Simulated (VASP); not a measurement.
Hg3Ru, 4 atoms in the cell. The structure is cubic, space group Pm-3m (No. 221). Conventional cell: a = 4.237 Å, b = 4.237 Å, c = 4.237 Å, α = 90.00°, β = 90.00°, γ = 90.00°. Within 3.9 Å of Ru (site symmetry m-3m) lie 12 Hg at 3.00 Å. Hg (site symmetry 4/mmm) has 4 Ru at 3.00 Å and 8 Hg at 3.00 Å within 3.9 Å. 

* Program: VASP 6.6.1
* Task: single point
* Functional: PBE
* Potentials or basis: VASP PAW PBE potentials, release 64 (Ru_pv, Hg)
* Cutoff: 520 eV
* k mesh: 7 × 7 × 7
* Occupations: fermi-dirac, width 0.1316 eV
* Spin: non-collinear spin, typed start, spin-orbit coupling
* Starting moments: [[0.0, 0.0, 2.0], [0.0, 0.0, 0.0], [0.0, 0.0, 0.0], [0.0, 0.0, 0.0]] μB
* Dipole correction: no
* Further INCAR settings: ALGO = Normal; EDIFF = 1e-07; NBANDS = 64

Potentials or basis: VASP PAW PBE potentials, release 64 (Ru_pv, Hg).

Command:

```bash
$ cat potpaw_PBE.64/Ru_pv/POTCAR potpaw_PBE.64/Hg/POTCAR > POTCAR
$ mpirun -np 1 vasp_ncl > vasp.out
```

Hardware: 1 thread of Intel(R) Xeon(R) Platinum 8559C (Emerald Rapids) (shared host).

**Question.** Estimate the wall time of this run.

**Answer.** It took 6.7 min on 1 thread of Intel(R) Xeon(R) Platinum 8559C (Emerald Rapids) (shared host), peak memory 0.52 GiB. Counts: scf iterations 16, k points 52.
